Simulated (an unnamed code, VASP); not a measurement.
## Two plane-wave programs on TiGa3Se2

```
Ti Ga Se
1.0
     0.00000   -3.65163    0.00000
    -6.19478    0.00000    0.01372
     2.71336    0.00000  -11.35655
Ti Ga Se
2 6 4
Direct
  0.25000 0.24371 0.49670
  0.75000 0.75629 0.50330
  0.25000 0.19053 0.86733
  0.75000 0.50152 0.86293
  0.75000 0.80947 0.13267
  0.25000 0.49848 0.13707
  0.25000 0.81912 0.94578
  0.75000 0.18088 0.05422
  0.75000 0.02121 0.36296
  0.25000 0.52980 0.36871
  0.25000 0.97879 0.63704
  0.75000 0.47020 0.63129
```

Alike in both runs: task single point; functional PBE; k mesh 6 × 4 × 2; occupations gaussian, width 0.2 eV; no spin polarisation.

```csv
,VASP,unnamed code
version,VASP 6.6.1,unnamed code
potentials or method,"VASP PAW PBE potentials, release 64 (Ti_sv, Ga_d, Se)","scalar-relativistic, plane waves, PAW"
plane-wave cutoff (eV),500,420
valence electrons in the cell,126,166
```

The unnamed code gave:

| Property | Result |
| --- | --- |
| gap on the k mesh at the Fermi level (eV) | none |
| pressure (GPa) | -0.1 |
| traceless stress, the component that is largest in VASP (GPa) | 1.32 |
| rms of the force components (eV/Å) | 0.051 |

Task: Which values does VASP return?

Result: gap on the k mesh at the Fermi level (eV): none; pressure (GPa): -0.1; traceless stress, the component that is largest in VASP (GPa): 1.33; rms of the force components (eV/Å): 0.052.

Atom by atom the forces differ by 0.003 eV/Å (rms over components). A gap of «none» marks a metal or a gap that the smearing closes. VASP's potentials hold 126 valence electrons a cell and the unnamed code's 166, so a difference there can come from the potentials and not from the codes.

Run times:

- unnamed code: 29 s of wall time on 1 thread of an Arm Neoverse V2, started by `dft run input.yaml --threads 1 --pin off --max-ram 2560MiB --backend cpu --events-out ev --progress --plain --runs-dir out`.

Each run was timed once on a shared host, so it is rough. A time includes anything else that the run computed. The unnamed code was a development build.
